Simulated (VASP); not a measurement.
A run of VASP 6.6.1 is set up as follows.

The input INCAR:

```
SYSTEM = CaO
ALGO     = Normal         ! electronic algorithm
EDIFF    = 1E-6           ! SCF threshold, eV
ENCUT    = 520            ! plane-wave cutoff, eV
GGA      = PE             ! functional
ISIF     = 2              ! what is computed and relaxed
ISMEAR   = 0              ! smearing method
LASPH    = .True.         ! aspherical terms in the spheres
LCHARG   = .False.        ! write CHGCAR
LREAL    = Auto         
LWAVE    = .False.        ! write WAVECAR
NBANDS   = 78             ! bands
NELM     = 100            ! most SCF steps
PREC     = Accurate       ! precision mode
SIGMA    = 0.1            ! smearing width, eV
```

File KPOINTS:

```
k-points
0
Gamma
  4 4 4
  0 0 0
```

The input POSCAR:

```
CaO
1.0
    6.8311740651      0.0000000000      0.0000000000
    0.0000000000      6.8311740651      0.0000000000
    0.0000000000      0.0000000000      4.8314847532
Ca O
8 8
Direct
    0.5000000000      0.7500081321      0.7499192519
    0.7499918679      0.0000000000      0.2499192519
    0.0000000000      0.7499918679      0.7500807481
    0.7500081321      0.5000000000      0.2500807481
    0.5000000000      0.2499918679      0.7499192519
    0.2500081321      0.0000000000      0.2499192519
    0.0000000000      0.2500081321      0.7500807481
    0.2499918679      0.5000000000      0.2500807481
    0.0000000000      0.7499849847      0.2500449134
    0.7500150153      0.5000000000      0.7500449134
    0.5000000000      0.7500150153      0.2499550866
    0.7499849847      0.0000000000      0.7499550866
    0.0000000000      0.2500150153      0.2500449134
    0.2499849847      0.5000000000      0.7500449134
    0.5000000000      0.2499849847      0.2499550866
    0.2500150153      0.0000000000      0.7499550866
```

Potentials or basis: VASP PAW PBE potentials, release 64 (Ca_sv, O).

Run with:

```sh
$ cat potpaw_PBE.64/Ca_sv/POTCAR potpaw_PBE.64/O/POTCAR > POTCAR
$ mpirun -np 1 vasp_std > vasp.out
```

Predict the pressure.

0.5 GPa.

What does it give for the band gap on the k mesh?

3.64 eV.

Forces in eV/Å, atoms in the order of the input:
```
Ca   0.000 -0.001  0.003
Ca   0.001  0.000  0.003
Ca   0.000  0.001 -0.003
Ca  -0.001  0.000 -0.003
Ca   0.000  0.001  0.003
Ca  -0.001  0.000  0.003
Ca   0.000 -0.001 -0.003
Ca   0.001  0.000 -0.003
O    0.000  0.001  0.000
O   -0.001  0.000  0.000
O    0.000 -0.001  0.000
O    0.001  0.000  0.000
O    0.000 -0.001  0.000
O    0.001  0.000  0.000
O    0.000  0.001  0.000
O   -0.001  0.000  0.000
```

A k mesh can miss the band edges.

Cost: the PBE single point behind this (16 atoms in its input) needed 7.2 min on one MPI rank of Intel Xeon 6975P-C (Granite Rapids). The host was shared with other jobs, which can slow a run.
